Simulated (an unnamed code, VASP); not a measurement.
# SiC in VASP and in the unnamed code

```xyz
8
Lattice="3.0777 0.0000 0.0000 -1.5388 2.6653 0.0000 0.0000 0.0000 10.0762" Properties=species:S:1:pos:R:3 pbc="T T T"
Si    1.5388    0.8884    9.4499
Si    0.0000    1.7769    4.4118
Si    0.0000    0.0000    6.9314
Si    0.0000    0.0000    1.8933
C     1.5388    0.8884    7.5552
C     0.0000    1.7769    2.5170
C     0.0000    0.0000    5.0428
C     0.0000    0.0000    0.0046
```

Alike in both runs: functional r2SCAN; k mesh 9 × 9 × 4; occupations gaussian, width 0.02 eV; no spin polarisation.

The unnamed code relaxed the structure, and its values are those at the end. VASP's run is a single point on that final structure, the one shown.

|  | VASP | unnamed code |
| --- | --- | --- |
| version | VASP 6.6.1 | unnamed code |
| potentials or method | VASP PAW PBE potentials, release 64 (Si, C) | scalar-relativistic, plane waves, PAW |
| plane-wave cutoff (eV) | 660 | 500 |
| valence electrons in the cell | 32 | 32 |

The unnamed code gave:

- gap on the k mesh at the Fermi level (eV): 2.72
- least direct gap on the mesh (eV): 3.86
- pressure (GPa): 0.0

**Question.** Estimate VASP's values.

**Answer.** gap on the k mesh at the Fermi level (eV): 2.73; least direct gap on the mesh (eV): 3.88; pressure (GPa): -0.4.

VASP's potentials were made for PBE, not for r2SCAN.

Cost of the runs:

|  | VASP | unnamed code |
| --- | --- | --- |
| wall time | not given | 9.3 s |
| run on | 1 core | 4 threads |
| processor | virtual AMD Turin | Intel Xeon 6975P-C (Granite Rapids) |
| launch command | `mpirun -np 1 vasp_std > vasp.out` | `dft run input.yaml --threads 4 --pin off --max-ram 10240MiB --backend cpu --events-out ev --progress --plain --runs-dir out` |

Each time is that of a single run on a host shared with other jobs, which can slow it. The unnamed code's time covers its whole relaxation, of 5 steps. The unnamed code was a development build.
